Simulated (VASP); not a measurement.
A run of VASP 6.6.1:

Contents of INCAR:

```
SYSTEM = Hf
PREC = Accurate
ENCUT = 500
EDIFF = 1E-6
ISMEAR = 0
SIGMA = 0.1
LREAL = .False.
LASPH = .True.
NELM = 120
ALGO = Normal
ISIF = 2
LWAVE = .False.
LCHARG = .False.
GGA = PS
IVDW = 13
NBANDS = 17
GGA_COMPAT = .False.
```

Contents of KPOINTS:

```
regular mesh
0
Gamma
  15 15 8
  0 0 0
```

Contents of POSCAR:

```
Hf
1.0
    3.1519692845      0.0000000000      0.0000000000
   -1.5759846423      2.7296854723      0.0000000000
    0.0000000000      0.0000000000      4.9826085310
Hf
2
Direct
    0.3333333333      0.6666666667      0.2500000000
    0.6666666667      0.3333333333      0.7500000000
```

Potentials or basis: VASP PAW PBE potentials, release 64 (Hf_pv).

The run is started by

```console
$ cat potpaw_PBE.64/Hf_pv/POTCAR > POTCAR
$ mpirun -np 1 vasp_std > vasp.out
```

Hardware: 1 thread of Intel(R) Xeon(R) Processor (Emerald Rapids) (shared host).

Problem. Estimate the wall time of this run.

Solution. It took 54 s on 1 thread of Intel(R) Xeon(R) Processor (Emerald Rapids) (shared host), peak memory 0.21 GiB. Counts: scf iterations 12, k points 135.
